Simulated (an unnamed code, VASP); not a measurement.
# One calculation of YbOs3, two programs

```xyz
4
Lattice="3.9093 0.0000 0.0000 0.0000 3.9093 0.0000 0.0000 0.0000 3.9093" Properties=species:S:1:pos:R:3 pbc="T T T"
Yb    0.0000    0.0000    0.0000
Os    0.0000    1.9547    1.9547
Os    1.9547    1.9547    0.0000
Os    1.9547    0.0000    1.9547
```

Alike in both runs: task single point; functional PBEsol; k mesh 8 × 8 × 8; occupations gaussian, width 0.05 eV; no spin polarisation.

|  | VASP | unnamed code |
| --- | --- | --- |
| version | VASP 6.6.1 | unnamed code |
| potentials or method | VASP PAW PBE potentials, release 64 (Yb, Os) | scalar-relativistic, plane waves, PAW |
| plane-wave cutoff (eV) | 520 | 420 |
| valence electrons in the cell | 48 | 72 |

|  | VASP | unnamed code | unnamed code less VASP |
| --- | --- | --- | --- |
| gap on the k mesh at the Fermi level (eV) | none | none | - |
| pressure (GPa) | 12.7 | 11.7 | -0.98 |

VASP's potentials were made for PBE, not for PBEsol. A gap of «none» marks a metal or a gap that the smearing closes. VASP's potentials hold 48 valence electrons a cell and the unnamed code's 72, so a difference there can come from the potentials and not from the codes.

Neither program's run includes spin-orbit coupling.

How long it took:

|  | VASP | unnamed code |
| --- | --- | --- |
| wall time | not given | 3.1 s |
| run on | 1 core | 4 threads |
| processor | Intel Xeon 6975P-C (Granite Rapids) | not recorded |
| launch command | `mpirun -np 1 vasp_std > vasp.out` | `dft run input.yaml --threads 4 --pin off --max-ram 4096MiB --backend cpu --events-out ev --progress --plain --runs-dir out` |

Each run was timed once on a shared host, so it is rough. A run may also have computed things that aren't shown. The unnamed code was a development build.
